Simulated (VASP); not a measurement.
# GaP (Imm2) in VASP: relaxation of the atoms with PBEsol

Aim: the relaxation of the atoms of GaP with PBEsol.

All numbers are computed with VASP 6.6.1; they aren't measurements. Logs are shortened: lines on timing, memory, paths and dates and some standing lists are left out, and cuts for length are marked.

## 1. The cell of the first run

The structure is orthorhombic, space group Imm2 (No. 44). The conventional cell has a = 3.807 Å, b = 3.847 Å, c = 5.462 Å, α = 90.00°, β = 90.00°, γ = 90.00°. Ga (site symmetry mm2) has 4 P at 2.35 Å within 3.1 Å. Within 3.1 Å of P (site symmetry mm2) lie 4 Ga at 2.35 Å.

## 2. Relaxation of the atoms, PBEsol (strained cell)

Input file INCAR:

```
PREC = Accurate ; ENCUT = 450
EDIFF = 1E-7 ; ISMEAR = 0
SIGMA = 0.02 ; LREAL = F
LASPH = T ; NELM = 120
ALGO = Normal ; ISIF = 2
LWAVE = F ; LCHARG = F
GGA = PS ; IBRION = 2
NSW = 60 ; EDIFFG = -0.002
GGA_COMPAT = F ; NELMIN = 4
```

Input file KPOINTS:

```
Automatic mesh
0
Gamma
  8 8 8
```

Input file POSCAR:

```
GaP
1.0
   -0.0138904123      2.7061331852      2.7312279073
    2.7061331852     -0.0138904123      2.7312279073
    2.6922427728      2.6922427728      0.0000000000
Ga P
1 1
Direct
   -0.0007734212     -0.0007734212      0.0007734212
    0.2507734212      0.2507734212      0.2492265788
```

Potentials or basis: VASP PAW PBE potentials, release 64 (Ga_d, P).

On the command line:

```
$ cat potpaw_PBE.64/Ga_d/POTCAR potpaw_PBE.64/P/POTCAR > POTCAR
$ mpirun -np 1 vasp_std > vasp.out
```

OUTCAR:

```text
PREC = Accurate
   ENCUT = 450
   EDIFF = 1E-7
   ISMEAR = 0
   LREAL = F
   LASPH = T
   NELM = 120
   ISIF = 2
   GGA = PS
   IBRION = 2
   NSW = 60
   EDIFFG = -0.002
   NELMIN = 4

 ion  position               nearest neighbor table
   1  0.999  0.999  0.001-   2 2.35   2 2.35   2 2.35   2 2.35
   2  0.251  0.251  0.249-   1 2.35   1 2.35   1 2.35   1 2.35

  LATTYP: Found a body centered orthorhombic cell.
 ALAT       =     3.8074062425
 B/A-ratio  =     1.0103188408
 C/A-ratio  =     1.4346921412

  Lattice vectors:

 A1 = (   0.0138904123,  -2.7061331852,  -2.7312279073)
 A2 = (  -0.0138904124,   2.7061331851,  -2.7312279073)
 A3 = (   2.7061331852,  -0.0138904123,   2.7312279073)

Analysis of symmetry for initial positions (statically):
=====================================================================
 Subroutine PRICEL returns:
 Original cell was already a primitive cell.

 Routine SETGRP: Setting up the symmetry group for a
 body centered orthorhombic supercell.

 Subroutine GETGRP returns: Found  4 space group operations
 (whereof  4 operations were pure point group operations)
 out of a pool of  8 trial point group operations.

The static configuration has the point symmetry C_2v.

Analysis of symmetry for dynamics (positions and initial velocities):
=====================================================================
 Subroutine PRICEL returns:
 Original cell was already a primitive cell.

 Routine SETGRP: Setting up the symmetry group for a
 body centered orthorhombic supercell.

 Subroutine GETGRP returns: Found  4 space group operations
 (whereof  4 operations were pure point group operations)
 out of a pool of  8 trial point group operations.

The dynamic configuration has the point symmetry C_2v.

 Subroutine INISYM returns: Found  4 space group operations
 (whereof  4 operations are pure point group operations),
 and found     1 'primitive' translations

----------------------------------------------------------------------------------------

                                     Primitive cell

  volume of cell :      40.0014

  direct lattice vectors                    reciprocal lattice vectors
    -0.013890412  2.706133185  2.731227907    -0.183821935  0.183821935  0.183067842
     2.706133185 -0.013890412  2.731227907     0.183821935 -0.183821935  0.183067842
     2.692242773  2.692242773  0.000000000     0.185718764  0.185718764 -0.183067842

  length of vectors
     3.844860939  3.844860939  3.807406242     0.317954151  0.317954151  0.320151142

  position of ions in fractional coordinates (direct lattice)
     0.999226579  0.999226579  0.000773421
     0.250773421  0.250773421  0.249226579

  ion indices of the primitive-cell ions
   primitive index   ion index
                 1           1
                 2           2

----------------------------------------------------------------------------------------

 KPOINTS: Automatic mesh

Automatic generation of k-mesh.
 Grid dimensions read from file:
 generate k-points for:    8    8    8

 Generating k-lattice:

  Cartesian coordinates                     Fractional coordinates (reciprocal lattice)
    -0.022977742  0.022977742  0.022883480     0.125000000 -0.000000000  0.000000000
     0.022977742 -0.022977742  0.022883480    -0.000000000  0.125000000  0.000000000
     0.023214845  0.023214845 -0.022883480    -0.000000000 -0.000000000  0.125000000

  Length of vectors
     0.039744269  0.039744269  0.040018893

  Shift w.r.t. Gamma in fractional coordinates (k-lattice)
     0.000000000  0.000000000  0.000000000

 Subroutine IBZKPT returns following result:
 ===========================================

 Found     95 irreducible k-points:

[... 53 lines left out ...]
   POTIM  = 0.5000    time-step for ionic-motion
   TEBEG  =    0.0;   TEEND  =   0.0 temperature during run
   PSTRESS=    0.0 pullay stress
   NELECT =      18.0000    total number of electrons
   NUPDOWN=      -1.0000    fix difference up-down
   EMIN   =  10.00;   EMAX   =-10.00  energy-range for DOS
   EFERMI =   0.00;   METHOD = LEGACY
   ISMEAR =     0;   SIGMA  =   0.02  broadening in eV -4-tet -1-fermi 0-gaus
   EFERMI_NEDOS =   21; number of points for ismear=-14 and -15
   IALGO  =     38    algorithm
   IMIX   =      4    mixing-type and parameters
     AMIX     =   0.40;   BMIX     =  1.00
     AMIX_MAG =   1.60;   BMIX_MAG =  1.00
  volume/ion in A,a.u.               =      20.00       134.97
  Fermi-wavevector in a.u.,A,eV,Ry     =   1.254510  2.370680 21.412779  1.573795
  Thomas-Fermi vector in A             =   2.388311
   LORBIT       =      0    0 simple, 1 ext, 2 COOP (PROOUT), +10 PAW based schemes
   GGA     = PS    functional components
   LHFCALC =     F    Hartree Fock is set to
   AEXX    =    0.0000 exact exchange contribution
   IVDW    =     0    specifies the selected vdW correction
   LEPSILON=     F    determine dielectric tensor
   LRPA    =     F    only Hartree local field effects (RPA)
 conjugate gradient relaxation of ions
 non-spin polarized calculation
 Gauss-broadening in eV      SIGMA  =   0.02
  energy-cutoff  :      450.00
  volume of cell :       40.00
 maximum number of plane-waves:       889
   NGX = 13   NGY = 13   NGZ = 13

--------------------------------------- Ionic step        1  -------------------------------------------

 number of electron      18.0000010 magnetization

 Free energy of the ion-electron system (eV)
  ---------------------------------------------------
  ext. energy  EPLUGINS =         0.00000000
  ---------------------------------------------------
  free energy    TOTEN  =        -9.91883979 eV

  energy without entropy =       -9.91883979  energy(sigma->0) =       -9.91883979

------------------------ aborting loop because EDIFF is reached ----------------------------------------

  FORCE on cell =-STRESS in cart. coord.  units (eV):
  Direction    XX          YY          ZZ          XY          YZ          ZX
  --------------------------------------------------------------------------------------
  -------------------------------------------------------------------------------------
  Total        0.1365988      0.1365988     -0.0409583      0.1721736     -0.0000000     -0.0000000
  in kB        5.4712025      5.4712025     -1.6405067      6.8960807     -0.0000000     -0.0000000
  external PRESSURE =       3.1006328 kB  Pullay stress =       0.0000000 kB

 VOLUME and BASIS-vectors are now :
 -----------------------------------------------------------------------------
  energy-cutoff  :      450.00
  volume of cell :       40.00
      direct lattice vectors                 reciprocal lattice vectors
    -0.013890412  2.706133185  2.731227907    -0.183821935  0.183821935  0.183067842
     2.706133185 -0.013890412  2.731227907     0.183821935 -0.183821935  0.183067842
     2.692242773  2.692242773  0.000000000     0.185718764  0.185718764 -0.183067842

 POSITION                                       TOTAL-FORCE (eV/Angst)
 -----------------------------------------------------------------------------------
      2.69224      2.69224      5.45823         0.000000      0.000000      0.005545
      1.34612      1.34612      1.36984        -0.000000     -0.000000     -0.005545
 -----------------------------------------------------------------------------------
    total drift:                               -0.000000     -0.000000      0.000225

  FREE ENERGIE OF THE ION-ELECTRON SYSTEM (eV)
  ---------------------------------------------------
  free  energy   TOTEN  =        -9.9188397914 eV

  energy  without entropy=       -9.9188397914  energy(sigma->0) =       -9.91883979

--------------------------------------- Ionic step        2  -------------------------------------------

 number of electron      18.0000010 magnetization

 Free energy of the ion-electron system (eV)
  ---------------------------------------------------
  ext. energy  EPLUGINS =         0.00000000
  ---------------------------------------------------
  free energy    TOTEN  =        -9.91884132 eV

  energy without entropy =       -9.91884132  energy(sigma->0) =       -9.91884132

 E-fermi :   4.8307     XC(G=0): -10.0753

 val. band max:        4.7516414812   @ k =   0.0000   0.0000   0.0000
 cond. band min:       6.1616057892   @ k =   0.5000  -0.0000   0.5000
 fundamental gap:      1.4099643080
 Fermi energy:         4.8306678912

 k-point     1 :       0.0000    0.0000    0.0000
  band No.  band energies     occupation
      1      -9.8733      2.00000
      2      -9.8707      2.00000
      3      -9.8704      2.00000
      4      -9.7676      2.00000
      5      -9.7666      2.00000
      6      -7.9235      2.00000
      7       4.6546      2.00000
      8       4.6673      2.00000
      9       4.7516      2.00000
     10       6.5343      0.00000
     11       8.4477      0.00000
     12       8.5333      0.00000
     13       8.5708      0.00000
[... 354 lines left out ...]
  band No.  band energies     occupation
      1      -9.9195      2.00000
      2      -9.8537      2.00000
      3      -9.8510      2.00000
      4      -9.7753      2.00000
      5      -9.7603      2.00000
      6      -7.1887      2.00000
      7       1.3518      2.00000
      8       3.4937      2.00000
      9       3.5866      2.00000
     10       7.5859      0.00000
     11       8.6201      0.00000
     12      10.2285      0.00000
     13      10.3350      0.00000

 [... further k-points ...]
[... 5 lines left out ...]
  --------------------------------------------------------------------------------------
  -------------------------------------------------------------------------------------
  Total        0.1366167      0.1366167     -0.0408776      0.1762716     -0.0000000     -0.0000000
  in kB        5.4719157      5.4719157     -1.6372743      7.0602177     -0.0000000     -0.0000000
  external PRESSURE =       3.1021857 kB  Pullay stress =       0.0000000 kB

 VOLUME and BASIS-vectors are now :
 -----------------------------------------------------------------------------
  energy-cutoff  :      450.00
  volume of cell :       40.00
      direct lattice vectors                 reciprocal lattice vectors
    -0.013890412  2.706133185  2.731227907    -0.183821935  0.183821935  0.183067842
     2.706133185 -0.013890412  2.731227907     0.183821935 -0.183821935  0.183067842
     2.692242773  2.692242773  0.000000000     0.185718764  0.185718764 -0.183067842

 POSITION                                       TOTAL-FORCE (eV/Angst)
 -----------------------------------------------------------------------------------
      2.69224      2.69224      5.45850         0.000000      0.000000      0.000148
      1.34612      1.34612      1.36957        -0.000000     -0.000000     -0.000148
 -----------------------------------------------------------------------------------
    total drift:                                0.000000      0.000000      0.000144

  FREE ENERGIE OF THE ION-ELECTRON SYSTEM (eV)
  ---------------------------------------------------
  free  energy   TOTEN  =        -9.9188413180 eV

  energy  without entropy=       -9.9188413180  energy(sigma->0) =       -9.91884132

 reached required accuracy - stopping structural energy minimisation
```

Run time: 54 s. Hardware: 1 thread of Intel Xeon 6975P-C (Granite Rapids), shared host; peak memory 0.18 GiB.

Results:

| Item | Value |
| --- | --- |
| Free energy | -9.9188 eV |
| Energy gained by relaxing | 0.0 meV/atom |
| Ionic steps | 2 |
| Pressure after relaxing | 0.3 GPa |
| Band gap on the k mesh | 1.41 eV (least direct gap 1.78 eV) |

Final structure:
```
Ga P
1.0
    -0.01389    2.70613    2.73123
     2.70613   -0.01389    2.73123
     2.69224    2.69224    0.00000
Ga P
1 1
Direct
  0.99928 0.99928 0.00072
  0.25072 0.25072 0.24928
```

Caveat: the cell differs from its parent crystal (strained cell); the PAW data sets were made with another functional, which shifts forces and pressure a little. A k mesh can miss the band edges.
